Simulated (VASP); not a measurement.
Bi:

```
Bi
1.0
     0.00000    3.50330    3.50330
     3.50330    0.00000    3.50330
     3.50330    3.50330    0.00000
Bi
2
Direct
  0.12500 0.12500 0.12500
  0.87500 0.87500 0.87500
```

This isn't the form of Bi at room conditions, which is rhombohedral.

* Program: VASP 6.6.1
* Task: relaxation of cell and atoms
* Functional: r2SCAN
* Potentials or basis: VASP PAW PBE potentials, release 64 (Bi_d)
* Cutoff: 550 eV
* k mesh: 8 × 8 × 8
* Occupations: fermi-dirac, width 0.1 eV
* Spin: no spin polarisation

At the start: pressure 3.8 GPa; volume 43.00 Å³/atom.

**Question.** How do energy, volume and symmetry change on relaxing?

**Answer.** Over 3 steps the energy falls by 47.3 meV/atom and the volume is 47.34 Å³/atom (+10.1 %); space group Fd-3m (No. 227, to 0.1 Å) before and after.

Step by step:
```
step  energy change (eV)  largest force (eV/Å)  pressure (GPa)  volume (Å³)
   1              0.0000                0.0000            3.81        85.99
   2             -0.0738                0.0000           -1.37        99.34
   3             -0.0946                0.0000            0.01        94.67
```

Final structure:
```
Bi
1.0
     0.00000    3.61741    3.61741
     3.61741    0.00000    3.61741
     3.61741    3.61741    0.00000
Bi
2
Direct
  0.12500 0.12500 0.12500
  0.87500 0.87500 0.87500
```

Caveat: the PAW data sets were made with another functional, which shifts forces and pressure a little.

Timing: a run of the r2SCAN cell relaxation behind this (2 atoms in its input) needed 47 min of wall time on one MPI rank of AMD EPYC 7571. Launch command: `mpirun -np 1 vasp_std > vasp.out`. The host was shared, so the time is rough.
